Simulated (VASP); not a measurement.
TiO:

```
Ti O
1.0
     0.00000    2.30517    2.30517
     2.30517    0.00000    2.30517
     2.30517    2.30517    0.00000
Ti O
1 1
Direct
  0.00000 0.00000 0.00000
  0.25000 0.25000 0.25000
```

Base run:

```yaml
Program: VASP 6.6.1
Functional: r2SCAN
Potentials_or_basis: VASP PAW PBE potentials, release 64 (Ti_sv, O)
Cutoff: 520 eV
k_mesh: 16 × 16 × 16
Occupations: gaussian, width 0.1 eV
Spin: collinear spin
Starting_moments: "[0.74, 0.07] μB"
Fixed_moment: 1.25 μB
```

Its results: pressure 5.1 GPa; site moments Ti +0.89; O +0.04 μB.

**Question.** The run is repeated on the same cell with these changes: fixed moment from 1.25 μB to 1 μB; moments at the start from [0.74, 0.07] to [0.61, 0.05]. What comes out?

**Answer.** Pressure 3.5 GPa; site moments Ti +0.73; O +0.03 μB.

Caveats: the cell stands under pressure; the PAW data sets were made with another functional, which shifts forces and pressure a little; the total moment is fixed, so each spin has its own Fermi level and the state may be an excited one.

Time and hardware: of two timed runs behind this (r2SCAN single point; inputs of 2 atoms), the shorter needed 2.6 min of wall time and the longer 3.1 min, on one MPI rank of Intel Xeon 6975P-C (Granite Rapids). Launch command: `mpirun -np 1 vasp_std > vasp.out`. The hosts were shared with other jobs, which can slow a run.
